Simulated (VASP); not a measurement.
**TiTe2: relaxation of the atoms with PBE+D3(BJ)**

System: TiTe2, a slab with vacuum.

```
Ti Te
1.0
     3.76083    0.00000    0.00000
    -1.88041    3.25697    0.00000
     0.00000    0.00000   32.00000
Ti Te
1 2
Direct
  0.00000 0.00000 0.50000
  0.33333 0.66667 0.55600
  0.33333 0.66667 0.44400
```

This cell differs from its parent crystal: biaxial strain +0.020.

```yaml
Program: VASP 6.6.1
Task: relaxation of the atoms
Functional: PBE
Dispersion: D3(BJ)
Potentials_or_basis: VASP PAW PBE potentials, release 64 (Ti_sv, Te)
Cutoff: 450 eV
k_mesh: 12 × 12 × 1
Occupations: gaussian, width 0.01 eV
Spin: no spin polarisation
Dipole_correction: yes
Further_INCAR_settings: ALGO = Normal; EDIFF = 1e-07; NELMDL = -8; IBRION = 2; EDIFFG = -0.01; NSW = 60
```

```json
{"Energy gained by relaxing": "1.3 meV/atom", "Ionic steps": "3", "Largest force after relaxing": "0.008 eV/Å", "Band gap on the k mesh": "0.22 eV (least direct gap 0.58 eV)", "Dispersion energy per atom": "-0.342 eV"}
```

Forces on the atoms (eV/Å):
```
Ti   0.000  0.000  0.000
Te   0.000  0.000 -0.008
Te   0.000  0.000  0.008
```

The path:
```csv
step,energy change (eV),largest force (eV/Å),pressure (GPa)
1,0.0000,0.1949,-0.47
2,-0.0028,0.1002,-0.40
3,-0.0038,0.0082,-0.33
```

Final structure:
```xyz
3
Lattice="3.7608 0.0000 0.0000 -1.8804 3.2570 0.0000 0.0000 0.0000 32.0000" Properties=species:S:1:pos:R:3 pbc="T T T"
Ti    0.0000    0.0000   16.0000
Te    0.0000    2.1713   17.7736
Te    0.0000    2.1713   14.2264
```

Levels at points of the mesh, in eV from the valence-band top:
```tsv
k point	band 10	band 11	band 12	band 13	band 14	band 15
(0.00, 0.00, 0.00)	-0.75	0.00	0.00	0.95	2.82	2.82
(0.50, 0.00, 0.00)	-1.22	-0.57	-0.35	0.23	1.65	1.94
```

Run time: 12 min on 1 thread of Intel Xeon 8259CL, on a shared host, peak memory 0.53 GiB.

Caveat: the cell differs from its parent crystal (biaxial strain +0.020); semilocal functionals underestimate gaps, and a narrow one can read as zero; spin-orbit coupling is left out, which moves the levels of the heavy elements.
